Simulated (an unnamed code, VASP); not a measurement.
SrTiO in VASP and in the unnamed code

File INCAR:

```
SYSTEM = SrTiO
ALGO = Normal
EDIFF = 1E-6
EDIFFG = -0.04
ENCUT = 600
GGA = PE
IBRION = 2
ISIF = 3
ISMEAR = 0
ISPIN = 2
LASPH = .TRUE.
LCHARG = .FALSE.
LMAXMIX = 4
LORBIT = 11
LREAL = .FALSE.
LWAVE = .FALSE.
MAGMOM = 0 1 0
NELM = 150
NSW = 90
PREC = Accurate
SIGMA = 0.1
```

Contents of KPOINTS:

```
k-points
0
G
  6 6 6
  0 0 0
```

Contents of POSCAR:

```
SrTiO
1.0
    3.6634472800      0.0000000000      0.0000000000
    0.0000000000      3.6634472800      0.0000000000
    0.0000000000      0.0000000000      3.7387719200
Sr Ti O
1 1 1
Direct
    0.5000000000      0.5000000000      0.0000000000
    0.0000000000      0.0000000000      0.0000000000
    0.5000000000      0.5000000000      0.5000000000
```

Input for the unnamed code:

```yaml
crystal:
  lattice:
    - [3.66344728, 0.0, 0.0]
    - [0.0, 3.66344728, 0.0]
    - [0.0, 0.0, 3.73877192]
  atoms:
    - { symbol: Sr, position: [0.5, 0.5, 0.0] }
    - { symbol: Ti, position: [0.0, 0.0, 0.0], spin: 1.0 }
    - { symbol: O, position: [0.5, 0.5, 0.5] }
basis:
  ecutwfc: 420
kpoints:
  mp_grid: { grid: [6, 6, 6] }
hamiltonian:
  xc: pbe
scf:
  occupations: { method: gaussian, width: 0.1 }
  lower_state_search: "off"
output:
  forces: true
  stress: true
  eigenvalues: true
  populations: true
magnetization:
  spin_polarized: true
relax:
  adjacent_minimum: "off"
  f_tol: 0.04
  max_steps: 70
  cell: { stress_tol: 0.4 }
```

Change from the starting cell: species swapped into the HoCoC type (P4/mmm, No. 123).

Alike in both runs: task relaxation of cell and atoms; functional PBE; k mesh 6 × 6 × 6; occupations gaussian, width 0.1 eV; collinear spin.

|  | VASP | unnamed code |
| --- | --- | --- |
| version | VASP 6.6.1 | unnamed code |
| potentials or method | VASP PAW PBE potentials, release 64 (Sr_sv, Ti_sv, O), cutoff 600 eV | scalar-relativistic, plane waves, PAW |
| valence electrons in the cell | 28 | 28 |

|  | VASP | unnamed code | unnamed code less VASP |
| --- | --- | --- | --- |
| gap on the k mesh at the Fermi level, each at its own relaxed structure (eV) | none | none | - |
| net moment per atom (μB) | 1.08 | 1.05 | -0.031 |
| size of the moment on the site where the two differ most (μB) | 2.03 | 2.38 | +0.351 |
| relaxed volume (Å³/atom) | 32.96 | 37.75 | +4.794 |
| relaxed length of the cell vector where the two differ most in proportion (Å) | 4.724 | 5.053 | +0.3294 |

Site moments also hang on the region over which each program counts them. A gap of «none» marks a metal or a gap that the smearing closes. One of these differences is far larger than is usual between the two programs; its cause wasn't traced.

Noted on VASP's run: the volume moved by over 15 %.

How long it took:

- unnamed code: 156 s of wall time on 1 thread of an Arm Neoverse V2, started by `dft run input.yaml --threads 1 --pin off --max-ram 2560MiB --backend cpu --events-out ev --progress --plain --runs-dir out`.

Each time is that of a single run on a host shared with other jobs, which can slow it. The unnamed code's time covers its whole relaxation, of 16 steps. The unnamed code was a development build.
